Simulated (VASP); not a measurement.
**PrYSe3: single point with PBE**

Crystal: PrYSe3.

```
Pr Y Se
1.0
     3.81074    2.20013    6.46241
    -3.81074    2.20013    6.46241
     0.00000   -4.40027    6.46241
Pr Y Se
2 2 6
Direct
  0.50000 0.50000 0.50000
  0.00000 0.00000 0.00000
  0.75000 0.75000 0.75000
  0.25000 0.25000 0.25000
  0.39304 0.10696 0.75000
  0.75000 0.39304 0.10696
  0.10696 0.75000 0.39304
  0.60696 0.89304 0.25000
  0.25000 0.60696 0.89304
  0.89304 0.25000 0.60696
```

The cell was built from a structure type or drawn by symmetry, and may not be a known phase.

```json
{
 "Program": "VASP 6.6.1",
 "Task": "single point",
 "Functional": "PBE",
 "Potentials or basis": "VASP PAW PBE potentials, release 64 (Pr_3, Y_sv, Se), 4f in core",
 "Cutoff": "500 eV",
 "k mesh": "3 × 3 × 3",
 "Occupations": "gaussian, width 0.1 eV",
 "Spin": "no spin polarisation"
}
```

| Property | Result |
| --- | --- |
| Pressure | 0.0 GPa |
| Largest force | 0.037 eV/Å |
| Band gap on the k mesh | 1.46 eV |

Forces on the atoms (eV/Å):
```
Pr   0.000  0.000  0.000
Pr   0.000  0.000  0.000
Y    0.000  0.000  0.000
Y    0.000  0.000  0.000
Se   0.037  0.000  0.000
Se  -0.018  0.032  0.000
Se  -0.018 -0.032  0.000
Se  -0.037  0.000  0.000
Se   0.018 -0.032  0.000
Se   0.018  0.032  0.000
```

Stress tensor (GPa, compression positive):
```
 0.18  0.00  0.00
 0.00  0.18  0.00
 0.00  0.00 -0.40
```

Levels at points of the mesh, in eV from the valence-band top:
```csv
k point,band 36,band 37,band 38,band 39,band 40,band 41,band 42,band 43,band 44,band 45
"(0.00, 0.00, 0.00)",-1.13,-1.13,-0.52,-0.52,0.00,1.46,1.79,1.79,2.09,2.58
```

Wall time 85 s on 1 thread of Intel(R) Xeon(R) 6975P-C (Granite Rapids) (shared host), peak memory 0.5 GiB.

Caveat: spin-orbit coupling is left out, which moves the levels of the heavy elements; an odd mesh through Γ misses points on the zone boundary, where band edges can lie; the 4f electrons are frozen in the core, so they carry no moment and show no levels.
